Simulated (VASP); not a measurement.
# GaSb in VASP: a series of runs

Aim: see how the results for GaSb move with the level of theory and the settings. Levels: PBE, PBE-based screened hybrid with 25 % exact exchange. Tasks: single point.

Everything below comes from runs of VASP 6.6.1. Logs are shortened: lines on timing, memory, paths and dates and some standing lists are left out, and cuts for length are marked.

### Step 1. The cell of the first run

Symmetry: F-43m, No. 216, cubic system. The conventional cell has a = 6.077 Å, b = 6.077 Å, c = 6.077 Å, α = 90.00°, β = 90.00°, γ = 90.00°. Sb (site symmetry -43m) has 4 Ga at 2.63 Å within 3.5 Å. Within 3.5 Å of Ga (site symmetry -43m) lie 4 Sb at 2.63 Å.

### Step 2. Single point, PBE (28.05 Å³/atom)

Input file INCAR:

```
  ALGO = Normal
  EDIFF = 1E-6
  ENCUT = 520
  GGA = PE
  ISIF = 2
  ISMEAR = -1
  LASPH = True
  LCHARG = True
  LELF = True
  LREAL = False
  LVHAR = True
  LWAVE = False
  NBANDS = 16
  NELM = 80
  PREC = Accurate
  SIGMA = 0.05
```

Input file KPOINTS:

```
k-points
0
Gamma
  8 8 8
```

Input file POSCAR:

```
GaSb
1.0
    0.0000000000      3.0384691801      3.0384691801
    3.0384691801      0.0000000000      3.0384691801
    3.0384691801      3.0384691801      0.0000000000
Sb Ga
1 1
Direct
    0.7500000000      0.7500000000      0.7500000000
    0.0000000000      0.0000000000      0.0000000000
```

Potentials or basis: VASP PAW PBE potentials, release 64 (Sb, Ga_d).

Launch:

```console
$ cat potpaw_PBE.64/Sb/POTCAR potpaw_PBE.64/Ga_d/POTCAR > POTCAR
$ mpirun -np 1 vasp_std > vasp.out
```

OUTCAR:

```text
EDIFF = 1E-6
   ENCUT = 520
   GGA = PE
   ISIF = 2
   ISMEAR = -1
   LASPH = True
   LREAL = False
   NELM = 80
   PREC = Accurate

 ion  position               nearest neighbor table
   1  0.750  0.750  0.750-   2 2.63   2 2.63   2 2.63   2 2.63
   2  0.000  0.000  0.000-   1 2.63   1 2.63   1 2.63   1 2.63

  LATTYP: Found a face centered cubic cell.
 ALAT       =     6.0769383602

  Lattice vectors:

 A1 = (   0.0000000000,   3.0384691801,   3.0384691801)
 A2 = (   3.0384691801,   0.0000000000,   3.0384691801)
 A3 = (   3.0384691801,   3.0384691801,   0.0000000000)

Analysis of symmetry for initial positions (statically):
=====================================================================
 Subroutine PRICEL returns:
 Original cell was already a primitive cell.

 Routine SETGRP: Setting up the symmetry group for a
 face centered cubic supercell.

 Subroutine GETGRP returns: Found 24 space group operations
 (whereof 24 operations were pure point group operations)
 out of a pool of 48 trial point group operations.

The static configuration has the point symmetry T_d .

Analysis of symmetry for dynamics (positions and initial velocities):
=====================================================================
 Subroutine PRICEL returns:
 Original cell was already a primitive cell.

 Routine SETGRP: Setting up the symmetry group for a
 face centered cubic supercell.

 Subroutine GETGRP returns: Found 24 space group operations
 (whereof 24 operations were pure point group operations)
 out of a pool of 48 trial point group operations.

The dynamic configuration has the point symmetry T_d .

 Subroutine INISYM returns: Found 24 space group operations
 (whereof 24 operations are pure point group operations),
 and found     1 'primitive' translations

----------------------------------------------------------------------------------------

                                     Primitive cell

  volume of cell :      56.1041

  direct lattice vectors                    reciprocal lattice vectors
     0.000000000  3.038469180  3.038469180    -0.164556548  0.164556548  0.164556548
     3.038469180  0.000000000  3.038469180     0.164556548 -0.164556548  0.164556548
     3.038469180  3.038469180  0.000000000     0.164556548  0.164556548 -0.164556548

  length of vectors
     4.297044323  4.297044323  4.297044323     0.285020302  0.285020302  0.285020302

  position of ions in fractional coordinates (direct lattice)
     0.750000000  0.750000000  0.750000000
     0.000000000  0.000000000  0.000000000

  ion indices of the primitive-cell ions
   primitive index   ion index
                 1           1
                 2           2

----------------------------------------------------------------------------------------

 KPOINTS: k-points

Automatic generation of k-mesh.
 Grid dimensions read from file:
 generate k-points for:    8    8    8

 Generating k-lattice:

  Cartesian coordinates                     Fractional coordinates (reciprocal lattice)
    -0.020569569  0.020569569  0.020569569     0.125000000  0.000000000  0.000000000
     0.020569569 -0.020569569  0.020569569     0.000000000  0.125000000  0.000000000
     0.020569569  0.020569569 -0.020569569     0.000000000  0.000000000  0.125000000

  Length of vectors
     0.035627538  0.035627538  0.035627538

  Shift w.r.t. Gamma in fractional coordinates (k-lattice)
     0.000000000  0.000000000  0.000000000

 Subroutine IBZKPT returns following result:
 ===========================================

 Found     29 irreducible k-points:

 Following reciprocal coordinates:
            Coordinates               Weight
  0.000000  0.000000  0.000000      1.000000
  0.125000  0.000000  0.000000      8.000000
  0.250000  0.000000  0.000000      8.000000
  0.375000  0.000000  0.000000      8.000000
  0.500000  0.000000  0.000000      4.000000
  0.125000  0.125000  0.000000      6.000000
[... 16 lines left out ...]
  0.500000  0.250000  0.125000     48.000000
 -0.375000  0.250000  0.125000     24.000000
 [... further k-points ...]
   k-points           NKPTS =     29   k-points in BZ     NKDIM =     29   number of bands    NBANDS=     16
   number of dos      NEDOS =    301   number of ions     NIONS =      2
   total plane-waves  NPLWV =  32768
   dimension x,y,z NGX =    32 NGY =   32 NGZ =   32
   dimension x,y,z NGXF=    64 NGYF=   64 NGZF=   64
   ions per type =               1   1
   NGX,Y,Z   is equivalent  to a cutoff of  12.38, 12.38, 12.38 a.u.
   NGXF,Y,Z  is equivalent  to a cutoff of  24.76, 24.76, 24.76 a.u.
 SYSTEM =  unknown system
   PREC   = accura    normal or accurate (medium, high low for compatibility)
   ISTART =      0    job   : 0-new  1-cont  2-samecut
   ICHARG =      2    charge: 1-file 2-atom 10-const
   ISPIN  =      1    spin polarized calculation?
   LNONCOLLINEAR =      F non collinear calculations
   LSORBIT =      F    spin-orbit coupling
   LASPH  =      T    aspherical Exc in radial PAW
   ENCUT  =  520.0 eV  38.22 Ry    6.18 a.u.   7.99  7.99  7.99*2*pi/ulx,y,z
   NELM   =     80;   NELMIN=  2; NELMDL= -5     # of ELM steps
   EDIFF  = 0.1E-05   stopping-criterion for ELM
   LREAL  =      F    real-space projection
   EDIFFG = 0.1E-04   stopping-criterion for IOM
   NSW    =      0    number of steps for IOM
   IBRION =     -1    ionic relax: 0-MD 1-quasi-New 2-CG
   NFREE  =      0    steps in history (QN), initial steepest desc. (CG)
   ISIF   =      2    stress and relaxation
   ISYM   =      2    0-nonsym 1-usesym 2-fastsym
   POTIM  = 0.5000    time-step for ionic-motion
   TEBEG  =    0.0;   TEEND  =   0.0 temperature during run
   PSTRESS=    0.0 pullay stress
   NELECT =      18.0000    total number of electrons
   NUPDOWN=      -1.0000    fix difference up-down
   EMIN   =  10.00;   EMAX   =-10.00  energy-range for DOS
   EFERMI =   0.00;   METHOD = LEGACY
   ISMEAR =    -1;   SIGMA  =   0.05  broadening in eV -4-tet -1-fermi 0-gaus
   EFERMI_NEDOS =   21; number of points for ismear=-14 and -15
   IALGO  =     38    algorithm
   IMIX   =      4    mixing-type and parameters
     AMIX     =   0.40;   BMIX     =  1.00
     AMIX_MAG =   1.60;   BMIX_MAG =  1.00
  volume/ion in A,a.u.               =      28.05       189.30
  Fermi-wavevector in a.u.,A,eV,Ry     =   1.120730  2.117872 17.089391  1.256035
  Thomas-Fermi vector in A             =   2.257378
   LORBIT       =      0    0 simple, 1 ext, 2 COOP (PROOUT), +10 PAW based schemes
   GGA     = PE    functional components
   LHFCALC =     F    Hartree Fock is set to
   AEXX    =    0.0000 exact exchange contribution
   IVDW    =     0    specifies the selected vdW correction
   LEPSILON=     F    determine dielectric tensor
   LRPA    =     F    only Hartree local field effects (RPA)
 non-spin polarized calculation
  energy-cutoff  :      520.00
  volume of cell :       56.10
 maximum number of plane-waves:      1540
   NGX = 15   NGY = 15   NGZ = 15

 number of electron      17.9999985 magnetization

 Free energy of the ion-electron system (eV)
  ---------------------------------------------------
  ext. energy  EPLUGINS =         0.00000000
  ---------------------------------------------------
  free energy    TOTEN  =        -7.32483426 eV

  energy without entropy =       -7.32453715  energy(sigma->0) =       -7.32468570

 E-fermi :   5.2032     XC(G=0):  -9.1770

 val. band max:        5.0803214817   @ k =   0.0000   0.0000   0.0000
 cond. band min:       5.2613817752   @ k =   0.0000   0.0000   0.0000
 fundamental gap:      0.1810602935
 Fermi energy:         5.2032305274

 k-point     1 :       0.0000    0.0000    0.0000
  band No.  band energies     occupation
      1      -9.9972      2.00000
      2      -9.9972      2.00000
      3      -9.9972      2.00000
      4      -9.9443      2.00000
      5      -9.9443      2.00000
      6      -6.5386      2.00000
[... 8 lines left out ...]
     15      13.7101      0.00000
     16      13.7101      0.00000

 k-point     2 :       0.1250    0.0000    0.0000
  band No.  band energies     occupation
      1     -10.0017      2.00000
      2      -9.9952      2.00000
      3      -9.9952      2.00000
      4      -9.9446      2.00000
      5      -9.9446      2.00000
      6      -6.3746      2.00000
[... 8 lines left out ...]
     15      12.8927      0.00000
     16      12.8927      0.00000

 k-point     3 :       0.2500    0.0000    0.0000
  band No.  band energies     occupation
      1     -10.0125      2.00000
      2      -9.9909      2.00000
      3      -9.9909      2.00000
      4      -9.9448      2.00000
      5      -9.9448      2.00000
      6      -5.9068      2.00000
[... 8 lines left out ...]
     15      12.6786      0.00000
     16      12.6786      0.00000

 k-point     4 :       0.3750    0.0000    0.0000
  band No.  band energies     occupation
      1     -10.0230      2.00000
      2      -9.9871      2.00000
      3      -9.9871      2.00000
      4      -9.9444      2.00000
      5      -9.9444      2.00000
      6      -5.2547      2.00000
[... 8 lines left out ...]
     15      13.6587      0.00000
     16      13.6587      0.00000
[... 324 lines left out ...]
 k-point    22 :       0.3750    0.2500    0.1250
  band No.  band energies     occupation
      1     -10.0230      2.00000
      2      -9.9857      2.00000
      3      -9.9842      2.00000
      4      -9.9487      2.00000
      5      -9.9429      2.00000
      6      -5.4983      2.00000
[... 8 lines left out ...]
     15      14.2182      0.00000
     16      14.4470      0.00000

 k-point    23 :       0.5000    0.2500    0.1250
  band No.  band energies     occupation
      1     -10.0300      2.00000
      2      -9.9831      2.00000
      3      -9.9806      2.00000
      4      -9.9485      2.00000
      5      -9.9434      2.00000
      6      -4.8724      2.00000
[... 8 lines left out ...]
     15      13.9097      0.00000
     16      15.3147      0.00000

 k-point    24 :      -0.3750    0.2500    0.1250
  band No.  band energies     occupation
      1     -10.0326      2.00000
      2      -9.9824      2.00000
      3      -9.9792      2.00000
      4      -9.9477      2.00000
      5      -9.9442      2.00000
      6      -4.4965      2.00000
[... 8 lines left out ...]
     15      14.7730      0.00000
     16      15.3364      0.00000

 [... further k-points ...]

------------------------ aborting loop because EDIFF is reached ----------------------------------------

  FORCE on cell =-STRESS in cart. coord.  units (eV):
  Direction    XX          YY          ZZ          XY          YZ          ZX
  --------------------------------------------------------------------------------------
  -------------------------------------------------------------------------------------
  Total        1.2477498      1.2477498      1.2477498     -0.0000000     -0.0000000     -0.0000000
  in kB       35.6322777     35.6322777     35.6322777     -0.0000000     -0.0000000     -0.0000000
  external PRESSURE =      35.6322777 kB  Pullay stress =       0.0000000 kB

 VOLUME and BASIS-vectors are now :
 -----------------------------------------------------------------------------
  energy-cutoff  :      520.00
  volume of cell :       56.10
      direct lattice vectors                 reciprocal lattice vectors
     0.000000000  3.038469180  3.038469180    -0.164556548  0.164556548  0.164556548
     3.038469180  0.000000000  3.038469180     0.164556548 -0.164556548  0.164556548
     3.038469180  3.038469180  0.000000000     0.164556548  0.164556548 -0.164556548

 POSITION                                       TOTAL-FORCE (eV/Angst)
 -----------------------------------------------------------------------------------
      4.55770      4.55770      4.55770         0.000000      0.000000      0.000000
      0.00000      0.00000      0.00000        -0.000000     -0.000000     -0.000000
 -----------------------------------------------------------------------------------
    total drift:                               -0.000002     -0.000002     -0.000002

  FREE ENERGIE OF THE ION-ELECTRON SYSTEM (eV)
  ---------------------------------------------------
  free  energy   TOTEN  =        -7.3248342554 eV

  energy  without entropy=       -7.3245371486  energy(sigma->0) =       -7.32468570
```

Run time: 28 s. Hardware: 1 thread of Intel Xeon 8259CL, shared host; peak memory 0.19 GiB.

Results:

```yaml
Free_energy: -7.3248 eV
Pressure: 3.6 GPa
Band_gap_on_the_k_mesh: 0.18 eV
```

Levels at points of the mesh, in eV from the valence-band top:
```csv
k point,band 7,band 8,band 9,band 10,band 11,band 12
"(0.00, 0.00, 0.00)",0.00,0.00,0.00,0.18,2.77,2.77
"(0.50, 0.00, 0.00)",-6.47,-1.19,-1.19,0.45,3.75,3.75
"(0.50, 0.50, 0.00)",-6.91,-2.65,-2.65,0.88,1.21,8.82
```

Caveat: the cell stands under pressure; spin-orbit coupling is left out, which moves the levels of the heavy elements. A k mesh can miss the band edges.

### Step 3. Single point, PBE (atoms moved at random)

Input file INCAR:

```
PREC     = Accurate       # precision mode
ENCUT    = 520            # plane-wave cutoff, eV
EDIFF    = 1E-6           # SCF threshold, eV
ISMEAR   = -1             # smearing method
SIGMA    = 0.05           # smearing width, eV
LREAL    = False          # projectors in reciprocal space
LASPH    = True           # aspherical terms in the spheres
NELM     = 60             # most SCF steps
ALGO     = Normal         # electronic algorithm
ISIF     = 2              # what is computed and relaxed
LWAVE    = False          # write WAVECAR
LCHARG   = False          # write CHGCAR
GGA      = PE             # functional
NBANDS   = 16             # bands
```

Input file KPOINTS:

```
Automatic mesh
0
Gamma
  8 8 8
```

Input file POSCAR:

```
GaSb
1.0
    0.0000000000      3.0590000000      3.0590000000
    3.0590000000      0.0000000000      3.0590000000
    3.0590000000      3.0590000000      0.0000000000
Sb Ga
1 1
Direct
    0.7494990000      0.7416860000      0.7524200000
   -0.0028690000      0.0099860000      0.0012180000
```

Potentials or basis: VASP PAW PBE potentials, release 64 (Sb, Ga_d).

Launch:

```console
$ cat potpaw_PBE.64/Sb/POTCAR potpaw_PBE.64/Ga_d/POTCAR > POTCAR
$ mpirun -np 1 vasp_std > vasp.out
```

OUTCAR:

```text
PREC = Accurate
   ENCUT = 520
   EDIFF = 1E-6
   ISMEAR = -1
   LREAL = False
   LASPH = True
   NELM = 60
   ISIF = 2
   GGA = PE

 ion  position               nearest neighbor table
   1  0.749  0.742  0.752-   2 2.58   2 2.65   2 2.66   2 2.70
   2  0.997  0.010  0.001-   1 2.58   1 2.65   1 2.66   1 2.70

  LATTYP: Found a face centered cubic cell.
 ALAT       =     6.1180000000

  Lattice vectors:

 A1 = (   0.0000000000,   3.0590000000,   3.0590000000)
[... 640 lines left out ...]

------------------------ aborting loop because EDIFF is reached ----------------------------------------

  FORCE on cell =-STRESS in cart. coord.  units (eV):
  Direction    XX          YY          ZZ          XY          YZ          ZX
  --------------------------------------------------------------------------------------
  -------------------------------------------------------------------------------------
  Total        0.8968560      0.9186222      0.8996118     -0.3864419     -0.4131312      0.1299665
  in kB       25.0994890     25.7086398     25.1766128    -10.8149973    -11.5619245      3.6372544
  external PRESSURE =      25.3282472 kB  Pullay stress =       0.0000000 kB

 VOLUME and BASIS-vectors are now :
 -----------------------------------------------------------------------------
  energy-cutoff  :      520.00
  volume of cell :       57.25
      direct lattice vectors                 reciprocal lattice vectors
     0.000000000  3.059000000  3.059000000    -0.163452109  0.163452109  0.163452109
     3.059000000  0.000000000  3.059000000     0.163452109 -0.163452109  0.163452109
     3.059000000  3.059000000  0.000000000     0.163452109  0.163452109 -0.163452109

 POSITION                                       TOTAL-FORCE (eV/Angst)
 -----------------------------------------------------------------------------------
      4.57047      4.59437      4.56153         0.436592     -0.147676      0.408947
      0.03427      3.05395      3.08077        -0.436592      0.147676     -0.408947
 -----------------------------------------------------------------------------------
    total drift:                               -0.000047     -0.000100     -0.000370

  FREE ENERGIE OF THE ION-ELECTRON SYSTEM (eV)
  ---------------------------------------------------
  free  energy   TOTEN  =        -7.3243963821 eV

  energy  without entropy=       -7.3239900108  energy(sigma->0) =       -7.32419320
```

OSZICAR:

```text
N       E                     dE             d eps       ncg     rms          rms(c)
DAV:   1     0.835116964847E+02    0.83512E+02   -0.85826E+03  8408   0.138E+03
DAV:   2    -0.791325955770E+00   -0.84303E+02   -0.81050E+02  9928   0.303E+02
DAV:   3    -0.726075496454E+01   -0.64694E+01   -0.64513E+01  9888   0.656E+01
DAV:   4    -0.737726371996E+01   -0.11651E+00   -0.11650E+00 10520   0.993E+00
DAV:   5    -0.737990635321E+01   -0.26426E-02   -0.26426E-02 10568   0.132E+00    0.319E+00
DAV:   6    -0.733603557016E+01    0.43871E-01   -0.63103E-02 11952   0.392E+00    0.191E+00
DAV:   7    -0.732288617710E+01    0.13149E-01   -0.38804E-02  9768   0.160E+00    0.350E-01
DAV:   8    -0.732386280127E+01   -0.97662E-03   -0.44007E-03 10816   0.754E-01    0.856E-02
DAV:   9    -0.732434434476E+01   -0.48154E-03   -0.67986E-04  9768   0.202E-01    0.330E-02
DAV:  10    -0.732437384068E+01   -0.29496E-04   -0.36336E-05 10960   0.388E-02    0.906E-03
DAV:  11    -0.732439568351E+01   -0.21843E-04   -0.30076E-05  9560   0.364E-02    0.640E-03
DAV:  12    -0.732439638214E+01   -0.69863E-06   -0.13612E-06 10944   0.880E-03
   1 F= -.73243964E+01 E0= -.73241932E+01  d E =-.406371E-03
```

Wall time 3 min (1 thread of Intel Xeon 8259CL, shared host); peak memory 0.37 GiB.

What came out:

```yaml
Free_energy: -7.3244 eV
Pressure: 2.5 GPa
Largest_force: 0.616 eV/Å
Band_gap_on_the_k_mesh: 0.16 eV
```

Forces on the atoms (eV/Å):
```
Sb   0.437 -0.148  0.409
Ga  -0.437  0.148 -0.409
```

Levels at points of the mesh, in eV from the valence-band top:
```tsv
k point	band 7	band 8	band 9	band 10	band 11	band 12
(0.00, 0.00, 0.00)	-0.28	0.00	0.00	0.16	2.59	2.70
(0.50, 0.00, 0.00)	-6.37	-1.36	-1.03	0.34	3.46	3.93
(0.00, 0.50, 0.00)	-6.64	-1.25	-1.10	0.51	3.67	3.88
(0.00, 0.00, 0.50)	-6.39	-1.36	-1.03	0.35	3.47	3.94
(0.50, 0.50, 0.50)	-6.22	-1.33	-1.09	0.25	3.49	3.82
(0.50, 0.50, 0.00)	-6.85	-2.66	-2.56	0.83	1.24	8.56
(0.00, 0.50, 0.50)	-6.85	-2.67	-2.56	0.82	1.25	8.56
(0.50, 0.00, 0.50)	-6.86	-2.61	-2.60	0.86	1.21	8.62
```

Caveat: the cell differs from its parent crystal (atoms moved at random); spin-orbit coupling is left out, which moves the levels of the heavy elements. A k mesh can miss the band edges.

(Continued in part 2 of 2.)
